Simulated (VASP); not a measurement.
# BaTiO3 in VASP: further runs, part 2 of 2

VASP 6.6.1. The steps go on from the part before.

**3. Single point, PBE**

INCAR reads:

```
PREC = Accurate
ENCUT = 520
EDIFF = 1E-7
ISMEAR = -1
SIGMA = 0.05
LREAL = Auto
LASPH = T
NELM = 60
ALGO = Normal
ISIF = 2
LWAVE = F
LCHARG = T
GGA = PE
LELF = T
LVHAR = T
NBANDS = 141
```

KPOINTS reads:

```
regular mesh
0
Gamma
  2 2 1
```

POSCAR reads:

```
BaTiO3
1.0
    5.6677180000      0.0000000000      0.0000000000
    0.0000000000      8.0153630000      0.0000000000
    0.0000000000      0.0000000000     19.0846470000
Ba Ti O
6 6 18
Direct
    0.5000072340      0.2499949160      0.0523981397
    0.0206432289      0.2679604155      0.2177561890
    0.4900561390      0.2863376244      0.3970207047
    0.5000072340      0.7499972241      0.0523981397
   -0.0005293136      0.7527294771      0.2140987989
    0.4432648202      0.7528542375      0.4019146909
    0.0000000000      0.0000000000      0.0523981397
    0.5418230053     -0.0102428299      0.2266743524
   -0.0120859930      0.0021084510      0.3864729591
    0.0000000000      0.5000023081      0.0523981397
    0.5049474939      0.4840953554      0.2202712998
   -0.0012703525      0.4949120832      0.3838006540
    0.2499947951      0.0000000000      0.1266410639
    0.7500020290      0.0000000000      0.1266410639
    0.0000000000      0.2499949160      0.0523981397
    0.8144371333     -0.0093570310      0.2763425491
    0.3252631835     -0.0066622061      0.2938802064
    0.5136282363      0.2638932260      0.1898594195
    0.2493596188      0.0215710754      0.4464897884
    0.7576241443     -0.0164184704      0.4462854356
   -0.0146972732      0.2626955261      0.3622073806
    0.2499947951      0.5000023081      0.1266410639
    0.7500020290      0.5000023081      0.1266410639
    0.0000000000      0.7499972241      0.0523981397
    0.7568301740      0.4975445279      0.2778568553
    0.2710438310      0.4868899886      0.2811893770
    0.5073823362      0.7630346873      0.1951411519
    0.2412258337      0.4892230084      0.4429214750
    0.7202369631      0.5353718852      0.4303616410
    0.0235368097      0.7455058492      0.3534883302
```

Potentials or basis: VASP PAW PBE potentials, release 64 (Ba_sv, Ti_sv, O).

Command:

```sh
> cat potpaw_PBE.64/Ba_sv/POTCAR potpaw_PBE.64/Ti_sv/POTCAR potpaw_PBE.64/O/POTCAR > POTCAR
> mpirun -np 1 vasp_std > vasp.out
```

OUTCAR:

```text
PREC = Accurate
   ENCUT = 520
   EDIFF = 1E-7
   ISMEAR = -1
   LREAL = Auto
   LASPH = T
   NELM = 60
   ISIF = 2
   GGA = PE

 ion  position               nearest neighbor table
   1  0.500  0.250  0.052-  18 2.63  14 2.83  15 2.83  13 2.83  23 2.83  15 2.83  22 2.83   7 3.47
                            10 3.47   7 3.47  10 3.47  11 3.71   4 4.01   4 4.01   2 4.17   2 4.32
   2  0.021  0.268  0.218-  26 2.56  25 2.63  16 2.75  21 2.76  18 2.84  22 2.86  18 2.92  23 2.97
                            13 3.05  17 3.15  14 3.16  15 3.16  11 3.25  11 3.40   8 3.52  12 3.66
   3  0.490  0.286  0.397-  28 2.32  29 2.47  19 2.69  21 2.89  21 2.94  26 3.00  20 3.01  17 3.20
                            25 3.21  12 3.26  12 3.34   9 3.63   9 3.65  11 3.73   6 3.75   6 4.29
   4  0.500  0.750  0.052-  27 2.73  23 2.83  24 2.83  14 2.83  22 2.83  13 2.83  24 2.83  10 3.47
                             7 3.47  10 3.47   7 3.47   1 4.01   1 4.01   5 4.19   5 4.19
   5  0.999  0.753  0.214-  16 2.48  30 2.66  25 2.75  27 2.81  27 2.90  26 2.92  14 2.95  13 2.95
                            23 2.98  22 2.98  17 3.07  24 3.09   8 3.22  11 3.54  11 3.59   8 3.62
   6  0.443  0.753  0.402-  29 2.41  28 2.53  30 2.55  19 2.56  20 2.70  17 2.90   9 3.28  12 3.28
                            26 3.29   9 3.69   3 3.75  12 3.78   3 4.29   5 4.38
   7  0.000  0.000  0.052-  13 2.00  15 2.00  14 2.00  24 2.00   1 3.47   4 3.47   1 3.47   4 3.47
                             5 3.67   2 3.82
   8  0.542  0.990  0.227-  17 1.78  16 1.81  27 1.92  14 2.25  18 2.31   5 3.22   2 3.52   5 3.62
                             2 3.70
   9  0.988  0.002  0.386-  20 1.74  19 1.88  21 2.14  30 2.16  16 2.32   6 3.28   3 3.63   3 3.65
                             6 3.69
  10  0.000  0.500  0.052-  22 2.00  24 2.00  23 2.00  15 2.00   4 3.47   1 3.47   4 3.47   1 3.47
                             2 3.66   5 3.69
  11  0.505  0.484  0.220-  26 1.76  25 1.80  18 1.86  23 2.27  27 2.29  22 2.30   2 3.25   2 3.40
                             5 3.54   5 3.59   1 3.71   3 3.73
  12  0.999  0.495  0.384-  28 1.78  29 1.84  21 1.91  30 2.09  25 2.44   3 3.26   6 3.28   3 3.34
                             2 3.66   6 3.78
  13  0.250  0.000  0.127-   7 2.00   1 2.83   4 2.83   5 2.95   2 3.05
  14  0.750  0.000  0.127-   7 2.00   8 2.25   1 2.83   4 2.83   5 2.95   2 3.16
  15  0.000  0.250  0.052-   7 2.00  10 2.00   1 2.83   1 2.83   2 3.16
  16  0.814  0.991  0.276-   8 1.81   9 2.32   5 2.48   2 2.75
  17  0.325  0.993  0.294-   8 1.78   6 2.90   5 3.07   2 3.15   3 3.20
  18  0.514  0.264  0.190-  11 1.86   8 2.31   1 2.63   2 2.84   2 2.92
  19  0.249  0.022  0.446-   9 1.88   6 2.56   3 2.69
  20  0.758  0.984  0.446-   9 1.74   6 2.70   3 3.01
  21  0.985  0.263  0.362-  12 1.91   9 2.14   2 2.76   3 2.89   3 2.94
  22  0.250  0.500  0.127-  10 2.00  11 2.30   4 2.83   1 2.83   2 2.86   5 2.98
  23  0.750  0.500  0.127-  10 2.00  11 2.27   4 2.83   1 2.83   2 2.97   5 2.98
  24  0.000  0.750  0.052-  10 2.00   7 2.00   4 2.83   4 2.83   5 3.09
  25  0.757  0.498  0.278-  11 1.80  12 2.44   2 2.63   5 2.75   3 3.21
  26  0.271  0.487  0.281-  11 1.76   2 2.56   5 2.92   3 3.00   6 3.29
  27  0.507  0.763  0.195-   8 1.92  11 2.29   4 2.73   5 2.81   5 2.90
  28  0.241  0.489  0.443-  12 1.78   3 2.32   6 2.53
  29  0.720  0.535  0.430-  12 1.84   6 2.41   3 2.47
  30  0.024  0.746  0.353-  12 2.09   9 2.16   6 2.55   5 2.66

  LATTYP: Found a simple orthorhombic cell.
 ALAT       =     5.6677180000
 B/A-ratio  =     1.4142134453
 C/A-ratio  =     3.3672541577

  Lattice vectors:

 A1 = (   5.6677180000,   0.0000000000,   0.0000000000)
 A2 = (   0.0000000000,   8.0153630000,   0.0000000000)
 A3 = (   0.0000000000,   0.0000000000,  19.0846470000)

Analysis of symmetry for initial positions (statically):
=====================================================================
 Subroutine PRICEL returns:
 Original cell was already a primitive cell.

 Routine SETGRP: Setting up the symmetry group for a
 simple orthorhombic supercell.

 Subroutine GETGRP returns: Found  1 space group operations
[... 141 lines left out ...]
   NGXF,Y,Z  is equivalent  to a cutoff of  24.64, 24.89, 25.09 a.u.
 SYSTEM =  unknown system
   PREC   = accura    normal or accurate (medium, high low for compatibility)
   ISTART =      0    job   : 0-new  1-cont  2-samecut
   ICHARG =      2    charge: 1-file 2-atom 10-const
   ISPIN  =      1    spin polarized calculation?
   LNONCOLLINEAR =      F non collinear calculations
   LSORBIT =      F    spin-orbit coupling
   LASPH  =      T    aspherical Exc in radial PAW
   ENCUT  =  520.0 eV  38.22 Ry    6.18 a.u.  10.54 14.90 35.48*2*pi/ulx,y,z
   NELM   =     60;   NELMIN=  2; NELMDL= -5     # of ELM steps
   EDIFF  = 0.1E-06   stopping-criterion for ELM
   LREAL  =      T    real-space projection
   EDIFFG = 0.1E-05   stopping-criterion for IOM
   NSW    =      0    number of steps for IOM
   IBRION =     -1    ionic relax: 0-MD 1-quasi-New 2-CG
   NFREE  =      0    steps in history (QN), initial steepest desc. (CG)
   ISIF   =      2    stress and relaxation
   ISYM   =      2    0-nonsym 1-usesym 2-fastsym
   POTIM  = 0.5000    time-step for ionic-motion
   TEBEG  =    0.0;   TEEND  =   0.0 temperature during run
   PSTRESS=    0.0 pullay stress
   NELECT =     240.0000    total number of electrons
   NUPDOWN=      -1.0000    fix difference up-down
   EMIN   =  10.00;   EMAX   =-10.00  energy-range for DOS
   EFERMI =   0.00;   METHOD = LEGACY
   ISMEAR =    -1;   SIGMA  =   0.05  broadening in eV -4-tet -1-fermi 0-gaus
   EFERMI_NEDOS =   21; number of points for ismear=-14 and -15
   IALGO  =     38    algorithm
   IMIX   =      4    mixing-type and parameters
     AMIX     =   0.40;   BMIX     =  1.00
     AMIX_MAG =   1.60;   BMIX_MAG =  1.00
  volume/ion in A,a.u.               =      28.90       195.03
  Fermi-wavevector in a.u.,A,eV,Ry     =   1.066940  2.016225 15.488346  1.138361
  Thomas-Fermi vector in A             =   2.202541
   LORBIT       =      0    0 simple, 1 ext, 2 COOP (PROOUT), +10 PAW based schemes
   GGA     = PE    functional components
   LHFCALC =     F    Hartree Fock is set to
   AEXX    =    0.0000 exact exchange contribution
   IVDW    =     0    specifies the selected vdW correction
   LEPSILON=     F    determine dielectric tensor
   LRPA    =     F    only Hartree local field effects (RPA)
 non-spin polarized calculation
  energy-cutoff  :      520.00
  volume of cell :      866.99
 maximum number of plane-waves:     23462
   NGX = 21   NGY = 29   NGZ = 71

 number of electron     239.9999983 magnetization

 Free energy of the ion-electron system (eV)
  ---------------------------------------------------
  ext. energy  EPLUGINS =         0.00000000
  ---------------------------------------------------
  free energy    TOTEN  =      -224.10036285 eV

  energy without entropy =     -223.93914455  energy(sigma->0) =     -224.01975370

 E-fermi :  -0.4071     XC(G=0):  -6.0896

 val. band max:       -0.4074754364   @ k =   0.5000   0.5000   0.0000
 cond. band min:      -0.3867242064   @ k =   0.0000   0.5000   0.0000
 fundamental gap:      0.0207512300
 Fermi energy:        -0.4070713058

 k-point     1 :       0.0000    0.0000    0.0000
  band No.  band energies     occupation
      1     -59.0793      2.00000
      2     -59.0320      2.00000
      3     -56.7990      2.00000
      4     -56.6833      2.00000
      5     -56.1685      2.00000
      6     -55.9990      2.00000
[... 529 lines left out ...]
    131       1.9203      0.00000
    132       1.9526      0.00000
 [bands above 132 left out]

------------------------ aborting loop because EDIFF is reached ----------------------------------------

  FORCE on cell =-STRESS in cart. coord.  units (eV):
  Direction    XX          YY          ZZ          XY          YZ          ZX
  --------------------------------------------------------------------------------------
  -------------------------------------------------------------------------------------
  Total       16.5636153      3.4555263    -26.6986353     -2.2611572      0.5229974     -2.9921880
  in kB       30.6090716      6.3857106    -49.3382890     -4.1785518      0.9664836     -5.5294750
  external PRESSURE =      -4.1145023 kB  Pullay stress =       0.0000000 kB

 VOLUME and BASIS-vectors are now :
 -----------------------------------------------------------------------------
  energy-cutoff  :      520.00
  volume of cell :      866.99
      direct lattice vectors                 reciprocal lattice vectors
     5.667718000  0.000000000  0.000000000     0.176437854  0.000000000  0.000000000
     0.000000000  8.015363000  0.000000000     0.000000000  0.124760413  0.000000000
     0.000000000  0.000000000 19.084647000     0.000000000  0.000000000  0.052398140

 POSITION                                       TOTAL-FORCE (eV/Angst)
 -----------------------------------------------------------------------------------
      2.83390      2.00380      1.00000         0.054426     -0.077089      2.102736
      0.11700      2.14780      4.15580        -0.368819     -1.221245      0.376452
      2.77750      2.29510      7.57700         0.690469     -2.707798     -0.272556
      2.83390      6.01150      1.00000         0.008388      0.081646      2.300964
      5.66472      6.03340      4.08600         1.048427     -0.730604      0.579731
      2.51230      6.03440      7.67040         1.185030      1.089729     -0.037623
[... 22 lines left out ...]
      4.08210      4.29120      8.21330         2.167616     -0.776134      0.132653
      0.13340      5.97550      6.74620        -0.376805      0.243302      0.915156
 -----------------------------------------------------------------------------------
    total drift:                                0.021209     -0.014470     -0.004890

  FREE ENERGIE OF THE ION-ELECTRON SYSTEM (eV)
  ---------------------------------------------------
  free  energy   TOTEN  =      -224.1003628511 eV

  energy  without entropy=     -223.9391445453  energy(sigma->0) =     -224.01975370
```

It took 35 min on 1 thread of Intel Xeon Platinum 8259CL at 2.50GHz (Skylake/Cascade Lake), shared host; peak memory 0.91 GiB.

Results:

| Quantity | Value |
| --- | --- |
| Free energy | -224.1004 eV |
| Largest force | 7.620 eV/Å |
| Band gap on the k mesh | zero (bands 120 and 121 overlap by 0.02 eV) |

Forces in eV/Å, atoms in the order of the input:
```
Ba   0.054 -0.077  2.103
Ba  -0.369 -1.221  0.376
Ba   0.690 -2.708 -0.273
Ba   0.008  0.082  2.301
Ba   1.048 -0.731  0.580
Ba   1.185  1.090 -0.038
Ti   0.133  0.134  7.618
Ti  -1.132  0.136  0.301
Ti   0.793  0.247  0.158
Ti  -0.121  0.011  7.258
Ti   1.277  1.655  0.341
Ti  -1.246  1.140 -0.428
O   -1.733  0.139 -3.817
O    1.745  0.117 -3.948
O    0.004  0.078 -2.194
O   -0.967  0.860  0.154
O    0.181  0.562 -0.879
O   -0.014 -1.556  0.400
O   -1.718 -0.166 -0.972
O    0.518  0.399 -0.777
O   -0.068 -0.849  0.216
O   -1.479  0.209 -3.729
O    1.778  0.280 -4.009
O    0.000 -0.064 -2.203
O   -0.525 -0.018 -0.546
O   -0.239  0.269  0.494
O    0.201 -0.403  0.047
O   -1.798  0.921  0.419
O    2.168 -0.776  0.133
O   -0.377  0.243  0.915
```

Levels at points of the mesh, in eV from the Fermi level:
| k point | band 117 | band 118 | band 119 | band 120 | band 121 | band 122 | band 123 | band 124 |
| --- | --- | --- | --- | --- | --- | --- | --- | --- |
| (0.00, 0.00, 0.00) | -0.44 | -0.33 | -0.23 | -0.15 | -0.02 | 0.16 | 0.22 | 0.37 |
| (0.50, 0.00, 0.00) | -0.57 | -0.16 | -0.07 | -0.01 | 0.21 | 0.23 | 0.27 | 0.31 |
| (0.00, 0.50, 0.00) | -0.41 | -0.32 | -0.16 | -0.01 | 0.00 | 0.02 | 0.44 | 0.47 |
| (0.50, 0.50, 0.00) | -0.37 | -0.33 | -0.19 | 0.00 | 0.11 | 0.13 | 0.25 | 0.26 |

Caveat: the k points lie up to 0.55 Å⁻¹ apart; there is no dipole correction, which matters where the two faces differ; spin-orbit coupling is left out, which moves the levels of the heavy elements.

The gap in the log of VASP goes by the Fermi energy; the results here count the filled bands.